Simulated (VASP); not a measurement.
Wanted: the native input for a VASP 6.6.1 run.

| Quantity | Value |
| --- | --- |
| Task | relaxation of cell and atoms |
| Functional | PBE |
| Potentials or basis | VASP PAW PBE potentials, release 64 (K_sv, Ru_pv, W_sv) |
| Cutoff | 500 eV |
| k mesh | 3 × 3 × 3 |
| Occupations | gaussian, width 0.2 eV |
| Spin | no spin polarisation |
| Dipole correction | no |
| Further INCAR settings | ALGO = Normal; EDIFF = 1e-07; IBRION = 2; EDIFFG = -0.08; NSW = 36; ISIF = 3 |

The structure of K3RuW lies in POSCAR:

```
K3RuW
1.0
    4.9234423200      0.0000000000      0.0000000000
    0.0000000000      4.9234423200      0.0000000000
    0.0000000000      0.0000000000      4.9205723000
K Ru W
3 1 1
Direct
    0.5000000000      0.0000000000      0.4976810200
    0.0000000000      0.5000000000      0.4976810200
    0.5000000000      0.5000000000      0.9984117100
    0.0000000000      0.0000000000      0.9959681700
    0.5000000000      0.5000000000      0.4987305400
```

The cell was generated, and may not be a known phase.

These files were run (other wordings do the same):

INCAR

```
SYSTEM = K3RuW
  PREC = Accurate
  ENCUT = 500
  EDIFF = 1E-7
  ISMEAR = 0
  SIGMA = 0.2
  LREAL = .False.
  LASPH = .True.
  NELM = 120
  ALGO = Normal
  ISIF = 3
  LWAVE = .False.
  LCHARG = .False.
  GGA = PE
  IBRION = 2
  NSW = 36
  EDIFFG = -0.08
  GGA_COMPAT = .False.
  NELMIN = 4
```

KPOINTS

```
Automatic mesh
0
Gamma
  3 3 3
  0 0 0
```

Potentials or basis: VASP PAW PBE potentials, release 64 (K_sv, Ru_pv, W_sv).

Run with:

```console
$ cat potpaw_PBE.64/K_sv/POTCAR potpaw_PBE.64/Ru_pv/POTCAR potpaw_PBE.64/W_sv/POTCAR > POTCAR
$ mpirun -np 1 vasp_std > vasp.out
```

Results of the run:

* Relaxed volume: 47.38 Å³/atom
* Relaxed cell: a = 6.187 Å, b = 6.187 Å, c = 6.188 Å, α = 90.00°, β = 90.00°, γ = 90.00°
* Space group after relaxing (to 0.1 Å): Pm-3m (No. 221)
* Energy gained by relaxing: 542.0 meV/atom
* Ionic steps: 5
* Pressure after relaxing: -0.2 GPa
* Largest force after relaxing: 0.008 eV/Å
* Band gap on the k mesh: zero (an odd number of electrons rules out a gap without spin polarisation)

Caveat: the k points lie up to 0.34 Å⁻¹ apart in the final cell, too coarse for converged energies and pressures of a metal; the volume moved by over 15 % at a fixed basis, so the end points are rough; spin-orbit coupling is left out, which moves the levels of the heavy elements.

It took 2 min on 1 thread of Intel(R) Xeon(R) 6975P-C (Granite Rapids), with other jobs on the host, peak memory 0.21 GiB.
